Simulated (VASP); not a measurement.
# Pt (P6_3/mmc) in VASP: a series of runs, part 2 of 2

VASP 6.6.1.

## Step 3: Single point, LDA, collinear spin (14.85 Å³/atom)

This run uses another cell than the first one, of 14.85 Å³/atom.

The input, INCAR:

```
PREC = Accurate
ENCUT = 570
EDIFF = 1E-6
ISMEAR = 0
SIGMA = 0.15
LREAL = F
LASPH = T
NELM = 200
ALGO = Normal
ISIF = 2
LWAVE = F
LCHARG = F
ISPIN = 2
MAGMOM = 0.1 0.1
LORBIT = 11
NUPDOWN = 0.2
LMAXMIX = 4
NBANDS = 29
GGA_COMPAT = F
```

The input, KPOINTS:

```
Automatic mesh
0
Gamma
  21 21 10
```

The input, POSCAR:

```
Pt
1.0
    2.7082945876      0.0000000000      0.0000000000
   -1.3541472938      2.3454519138      0.0000000000
    0.0000000000      0.0000000000      4.6765103647
Pt
2
Direct
    0.6666666667      0.3333333333      0.7500000000
    0.3333333333      0.6666666667      0.2500000000
```

Potentials or basis: VASP PAW LDA potentials, release 64 (Pt_sv_GW).

Command:

```sh
cat potpaw_LDA.64/Pt_sv_GW/POTCAR > POTCAR
mpirun -np 1 vasp_std > vasp.out
```

OUTCAR:

```text
PREC = Accurate
   ENCUT = 570
   EDIFF = 1E-6
   ISMEAR = 0
   LREAL = F
   LASPH = T
   NELM = 200
   ISIF = 2
   ISPIN = 2
   LORBIT = 11
   NUPDOWN = 0.2

 ion  position               nearest neighbor table
   1  0.667  0.333  0.750-   2 2.81   2 2.81   2 2.81   2 2.81   2 2.81   2 2.81
   2  0.333  0.667  0.250-   1 2.81   1 2.81   1 2.81   1 2.81   1 2.81   1 2.81

  LATTYP: Found a hexagonal cell.
 ALAT       =     2.7082945876
 C/A-ratio  =     1.7267362222

  Lattice vectors:

 A1 = (   2.7082945876,   0.0000000000,   0.0000000000)
 A2 = (  -1.3541472938,   2.3454519138,   0.0000000000)
 A3 = (   0.0000000000,   0.0000000000,   4.6765103647)

Analysis of symmetry for initial positions (statically):
=====================================================================
 Subroutine PRICEL returns:
 Original cell was already a primitive cell.

 Routine SETGRP: Setting up the symmetry group for a
 hexagonal supercell.

 Subroutine GETGRP returns: Found 24 space group operations
 (whereof 12 operations were pure point group operations)
 out of a pool of 24 trial point group operations.

The static configuration has the point symmetry D_3d.
 The point group associated with its full space group is D_6h.

Analysis of symmetry for dynamics (positions and initial velocities):
=====================================================================
 Subroutine PRICEL returns:
 Original cell was already a primitive cell.

 Routine SETGRP: Setting up the symmetry group for a
 hexagonal supercell.

 Subroutine GETGRP returns: Found 24 space group operations
 (whereof 12 operations were pure point group operations)
 out of a pool of 24 trial point group operations.

The dynamic configuration has the point symmetry D_3d.
 The point group associated with its full space group is D_6h.

Analysis of structural, dynamic, and magnetic symmetry:
=====================================================================
 Subroutine PRICEL returns:
 Original cell was already a primitive cell.

 Routine SETGRP: Setting up the symmetry group for a
[... 152 lines left out ...]
  free energy    TOTEN  =       -14.53671075 eV

  energy without entropy =      -14.49633793  energy(sigma->0) =      -14.51652434

 E-fermi :  10.7051     XC(G=0): -14.4676

 val. band max:       10.7459845858   @ k =   0.3810   0.0000   0.1000
 cond. band min:      10.7072991087   @ k =   0.4286   0.0952   0.2000
 fundamental gap:     -0.0386854771
 Fermi energy:        10.7541241728

 spin component 1

 k-point     1 :       0.0000    0.0000    0.0000
  band No.  band energies     occupation
      1     -87.5961      1.00000
      2     -87.5687      1.00000
      3     -42.1374      1.00000
      4     -41.8473      1.00000
      5     -41.8473      1.00000
      6     -41.7952      1.00000
[... 757 lines left out ...]
     28      32.3316      0.00000
     29      33.2545      0.00000

 [... further k-points ...]

 spin component 2

 k-point     1 :       0.0000    0.0000    0.0000
  band No.  band energies     occupation
      1     -87.5454      1.00000
      2     -87.5179      1.00000
      3     -42.0766      1.00000
      4     -41.7884      1.00000
      5     -41.7884      1.00000
      6     -41.7363      1.00000
[... 757 lines left out ...]
     28      32.3575      0.00000
     29      33.2835      0.00000

 [... further k-points ...]

------------------------ aborting loop because EDIFF is reached ----------------------------------------

  FORCE on cell =-STRESS in cart. coord.  units (eV):
  Direction    XX          YY          ZZ          XY          YZ          ZX
  --------------------------------------------------------------------------------------
  -------------------------------------------------------------------------------------
  Total        0.0372897      0.0372897     -0.1972585      0.0000000     -0.0000000      0.0000000
  in kB        2.0112002      2.0112002    -10.6390273      0.0000000     -0.0000000      0.0000000
  external PRESSURE =      -2.2055423 kB  Pullay stress =       0.0000000 kB

 VOLUME and BASIS-vectors are now :
 -----------------------------------------------------------------------------
  energy-cutoff  :      570.00
  volume of cell :       29.71
      direct lattice vectors                 reciprocal lattice vectors
     2.708294588  0.000000000  0.000000000     0.369236052  0.213178534  0.000000000
    -1.354147294  2.345451914  0.000000000     0.000000000  0.426357068  0.000000000
     0.000000000  0.000000000  4.676510365     0.000000000  0.000000000  0.213834659

 POSITION                                       TOTAL-FORCE (eV/Angst)
 -----------------------------------------------------------------------------------
      1.35415      0.78182      3.50738         0.000000      0.000000      0.000000
     -0.00000      1.56363      1.16913        -0.000000      0.000000      0.000000
 -----------------------------------------------------------------------------------
    total drift:                               -0.000000      0.000000     -0.000000

  FREE ENERGIE OF THE ION-ELECTRON SYSTEM (eV)
  ---------------------------------------------------
  free  energy   TOTEN  =       -14.5367107529 eV

  energy  without entropy=      -14.4963379256  energy(sigma->0) =      -14.51652434

 total charge

# of ion       s       p       d       f       tot
--------------------------------------------------
    1        4.216   6.092   7.857   0.025  18.190
    2        4.216   6.092   7.857   0.025  18.190
--------------------------------------------------
tot          8.432  12.185  15.713   0.049  36.379

 magnetization (x)

# of ion       s       p       d       f       tot
--------------------------------------------------
    1        0.005   0.000   0.101   0.000   0.107
    2        0.005   0.000   0.101   0.000   0.107
--------------------------------------------------
tot          0.011   0.001   0.201   0.000   0.213
```

OSZICAR:

```text
N       E                     dE             d eps       ncg     rms          rms(c)
DAV:   1     0.450908910225E+03    0.45091E+03   -0.27020E+04 35184   0.146E+03
DAV:   2    -0.846244715023E+00   -0.45176E+03   -0.43929E+03 37174   0.554E+02
DAV:   3    -0.168031226407E+02   -0.15957E+02   -0.15763E+02 39197   0.987E+01
DAV:   4    -0.168962682838E+02   -0.93146E-01   -0.93109E-01 36346   0.822E+00
DAV:   5    -0.168967044583E+02   -0.43617E-03   -0.43617E-03 38975   0.520E-01    0.973E+01
DAV:   6    -0.146484541908E+02    0.22483E+01   -0.33612E+00 36474   0.149E+01    0.486E+01
DAV:   7    -0.145649895863E+02    0.83465E-01   -0.66336E-01 38307   0.542E+00    0.118E+01
DAV:   8    -0.145368820443E+02    0.28108E-01   -0.82490E-02 35268   0.266E+00    0.587E-01
DAV:   9    -0.145367433031E+02    0.13874E-03   -0.30015E-03 37676   0.397E-01    0.393E-01
DAV:  10    -0.145367330019E+02    0.10301E-04   -0.58343E-05 36959   0.727E-02    0.160E-01
DAV:  11    -0.145367137271E+02    0.19275E-04   -0.99710E-06 38193   0.333E-02    0.101E-01
DAV:  12    -0.145367108852E+02    0.28419E-05   -0.29075E-06 26743   0.177E-02    0.543E-02
DAV:  13    -0.145367107529E+02    0.13224E-06   -0.51865E-07 18639   0.584E-03
   1 F= -.14536711E+02 E0= -.14516524E+02  d E =-.403728E-01  mag=     0.2000
```

stdout:

```text
POSCAR found type information on POSCAR Pt
 POSCAR found :  1 types and       2 ions
 scaLAPACK will be used
 LDA part: xc-table for (Slater(with rela. corr.)+CA(PZ))
 , standard interpolation
 POSCAR, INCAR and KPOINTS ok, starting setup
 FFT: planning ... GRIDC
 FFT: planning ... GRID_SOFT
 FFT: planning ... GRID
 WAVECAR not read
 entering main loop
```

Run time: 2.6 min. Hardware: 1 thread of Intel Xeon 6975P-C (Granite Rapids), shared host; peak memory 0.45 GiB.

What came out:

- Free energy: -14.5367 eV
- Pressure: -0.2 GPa
- Net moment: 0.20 μB per cell
- Site moments: Pt +0.11 μB

Caveat: spin-orbit coupling is left out, which moves the levels of the heavy elements; the total moment is fixed, so each spin has its own Fermi level and the state may be an excited one.

## Step 4: Single point, LDA, collinear spin (15.52 Å³/atom)

This run uses another cell than the first one, of 15.52 Å³/atom.

The input, INCAR:

```
SYSTEM = Pt
PREC = Accurate
ENCUT = 570
EDIFF = 1E-6
ISMEAR = 0
SIGMA = 0.15
LREAL = .False.
LASPH = .True.
NELM = 200
ALGO = Normal
ISIF = 2
LWAVE = .False.
LCHARG = .False.
ISPIN = 2
MAGMOM = 0.1 0.1
LORBIT = 11
NUPDOWN = 0.2
LMAXMIX = 4
GGA = CA
NBANDS = 29
GGA_COMPAT = .False.
```

The input, KPOINTS:

```
Automatic mesh
0
Gamma
  21 21 10
  0 0 0
```

The input, POSCAR:

```
Pt
1.0
    2.7483013709      0.0000000000      0.0000000000
   -1.3741506854      2.3800988044      0.0000000000
    0.0000000000      0.0000000000      4.7455915265
Pt
2
Direct
    0.6666666667      0.3333333333      0.7500000000
    0.3333333333      0.6666666667      0.2500000000
```

Command:

```sh
cat potpaw_LDA.64/Pt_sv_GW/POTCAR > POTCAR
mpirun -np 1 vasp_std > vasp.out
```

Wall time 3.5 min (1 thread of Intel Xeon 6975P-C (Granite Rapids), shared host); peak memory 0.47 GiB.

The run converged. Its results:

```
Free energy  : -14.4960 eV
Pressure     : -12.0 GPa
Net moment   : 0.20 μB per cell
Site moments : Pt +0.11 μB
```

Stress tensor (GPa, compression positive):
```
-12.13   0.00   0.00
  0.00 -12.13   0.00
  0.00   0.00 -11.86
```

Caveat: the cell stands under tension; spin-orbit coupling is left out, which moves the levels of the heavy elements; the total moment is fixed, so each spin has its own Fermi level and the state may be an excited one.

## Step 5: Single point, LDA, collinear spin (14.85 Å³/atom)

This run uses another cell than the first one, of 14.85 Å³/atom.

The input, INCAR:

```
SYSTEM = Pt
PREC = Accurate ; ENCUT = 570
EDIFF = 1E-6 ; ISMEAR = 0
SIGMA = 0.15 ; LREAL = .FALSE.
LASPH = .TRUE. ; NELM = 200
ALGO = Normal ; ISIF = 2
LWAVE = .FALSE. ; LCHARG = .FALSE.
ISPIN = 2 ; MAGMOM = 0.45 0.45
LORBIT = 11 ; NUPDOWN = 0.9
LMAXMIX = 4 ; GGA = CA
NBANDS = 29 ; GGA_COMPAT = .FALSE.
```

The input, KPOINTS:

```
regular mesh
0
G
  21 21 10
  0 0 0
```

The input, POSCAR:

```
Pt
1.0
    2.7082945876      0.0000000000      0.0000000000
   -1.3541472938      2.3454519138      0.0000000000
    0.0000000000      0.0000000000      4.6765103647
Pt
2
Direct
    0.6666666667      0.3333333333      0.7500000000
    0.3333333333      0.6666666667      0.2500000000
```

Potentials or basis: VASP PAW LDA potentials, release 64 (Pt_sv_GW).

Command:

```sh
cat potpaw_LDA.64/Pt_sv_GW/POTCAR > POTCAR
mpirun -np 1 vasp_std > vasp.out
```

OUTCAR:

```text
SYSTEM = Pt
   PREC = Accurate
   ENCUT = 570
   EDIFF = 1E-6
   ISMEAR = 0
   LREAL = .FALSE.
   LASPH = .TRUE.
   NELM = 200
   ISIF = 2
   ISPIN = 2
   LORBIT = 11
   NUPDOWN = 0.9
   GGA = CA

 ion  position               nearest neighbor table
   1  0.667  0.333  0.750-   2 2.81   2 2.81   2 2.81   2 2.81   2 2.81   2 2.81
   2  0.333  0.667  0.250-   1 2.81   1 2.81   1 2.81   1 2.81   1 2.81   1 2.81

  LATTYP: Found a hexagonal cell.
 ALAT       =     2.7082945876
 C/A-ratio  =     1.7267362222

  Lattice vectors:

 A1 = (   2.7082945876,   0.0000000000,   0.0000000000)
 A2 = (  -1.3541472938,   2.3454519138,   0.0000000000)
 A3 = (   0.0000000000,   0.0000000000,   4.6765103647)

Analysis of symmetry for initial positions (statically):
=====================================================================
 Subroutine PRICEL returns:
[... 975 lines left out ...]
      4     -41.6659      1.00000
      5     -41.6659      1.00000
      6     -41.6136      1.00000
[... 757 lines left out ...]
     28      32.3952      0.00000
     29      33.3442      0.00000

 [... further k-points ...]

------------------------ aborting loop because EDIFF is reached ----------------------------------------

  FORCE on cell =-STRESS in cart. coord.  units (eV):
  Direction    XX          YY          ZZ          XY          YZ          ZX
  --------------------------------------------------------------------------------------
  -------------------------------------------------------------------------------------
  Total        0.4372459      0.4372459     -0.4213737      0.0000000      0.0000000      0.0000000
  in kB       23.5826188     23.5826188    -22.7265603      0.0000000      0.0000000      0.0000000
  external PRESSURE =       8.1462257 kB  Pullay stress =       0.0000000 kB

 VOLUME and BASIS-vectors are now :
 -----------------------------------------------------------------------------
  energy-cutoff  :      570.00
  volume of cell :       29.71
      direct lattice vectors                 reciprocal lattice vectors
     2.708294588  0.000000000  0.000000000     0.369236052  0.213178534  0.000000000
    -1.354147294  2.345451914  0.000000000     0.000000000  0.426357068  0.000000000
     0.000000000  0.000000000  4.676510365     0.000000000  0.000000000  0.213834659

 POSITION                                       TOTAL-FORCE (eV/Angst)
 -----------------------------------------------------------------------------------
      1.35415      0.78182      3.50738         0.000000     -0.000000      0.000000
     -0.00000      1.56363      1.16913        -0.000000      0.000000      0.000000
 -----------------------------------------------------------------------------------
    total drift:                               -0.000000      0.000000     -0.000000

  FREE ENERGIE OF THE ION-ELECTRON SYSTEM (eV)
  ---------------------------------------------------
  free  energy   TOTEN  =       -14.4832667849 eV

  energy  without entropy=      -14.4505144388  energy(sigma->0) =      -14.46689061

 total charge

# of ion       s       p       d       f       tot
--------------------------------------------------
    1        4.220   6.093   7.855   0.024  18.192
    2        4.220   6.093   7.855   0.024  18.192
--------------------------------------------------
tot          8.441  12.185  15.709   0.049  36.384

 magnetization (x)

# of ion       s       p       d       f       tot
--------------------------------------------------
    1        0.025   0.001   0.453   0.001   0.480
    2        0.025   0.001   0.453   0.001   0.480
--------------------------------------------------
tot          0.050   0.003   0.906   0.001   0.960
```

stdout:

```text
POSCAR found type information on POSCAR Pt
 POSCAR found :  1 types and       2 ions
 scaLAPACK will be used
 LDA part: xc-table for (Slater(with rela. corr.)+CA(PZ))
 , standard interpolation
 POSCAR, INCAR and KPOINTS ok, starting setup
 FFT: planning ... GRIDC
 FFT: planning ... GRID_SOFT
 FFT: planning ... GRID
 WAVECAR not read
 entering main loop
```

It took 2.8 min on 1 thread of Intel Xeon 6975P-C (Granite Rapids), shared host; peak memory 0.45 GiB.

What came out:

- Free energy: -14.4833 eV
- Pressure: 0.8 GPa
- Net moment: 0.90 μB per cell
- Site moments: Pt +0.48 μB

Caveat: spin-orbit coupling is left out, which moves the levels of the heavy elements; the total moment is fixed, so each spin has its own Fermi level and the state may be an excited one.

## Step 6: Summary

| fixed moment (μB) | cell | pressure (GPa) | moment (μB) |
| --- | --- | --- | --- |
| 0.5 | a = 2.667, b = 2.667, c = 4.605 Å, angles 90.0, 90.0, 120.0°, 2 atoms | 15.9 | 0.50 |
| 0.2 | a = 2.708, b = 2.708, c = 4.677 Å, angles 90.0, 90.0, 120.0°, 2 atoms | -0.2 | 0.20 |
| 0.2 | a = 2.748, b = 2.748, c = 4.746 Å, angles 90.0, 90.0, 120.0°, 2 atoms | -12.0 | 0.20 |
| 0.9 | a = 2.708, b = 2.708, c = 4.677 Å, angles 90.0, 90.0, 120.0°, 2 atoms | 0.8 | 0.90 |

Alike in all rows: task single point; level LDA; potentials or basis VASP PAW LDA potentials, release 64 (Pt_sv_GW); spin collinear; k mesh 21 × 21 × 10; cutoff (eV) 570; smearing gaussian 0.15 eV.

Caveats: spin-orbit coupling is left out, which moves the levels of the heavy elements; the total moment is fixed, so each spin has its own Fermi level and the state may be an excited one; the cell stands under pressure (at least some runs); the cell stands under tension (at least some runs).

Total energies depend on the potentials used, so only differences within one code and one set of settings carry meaning.
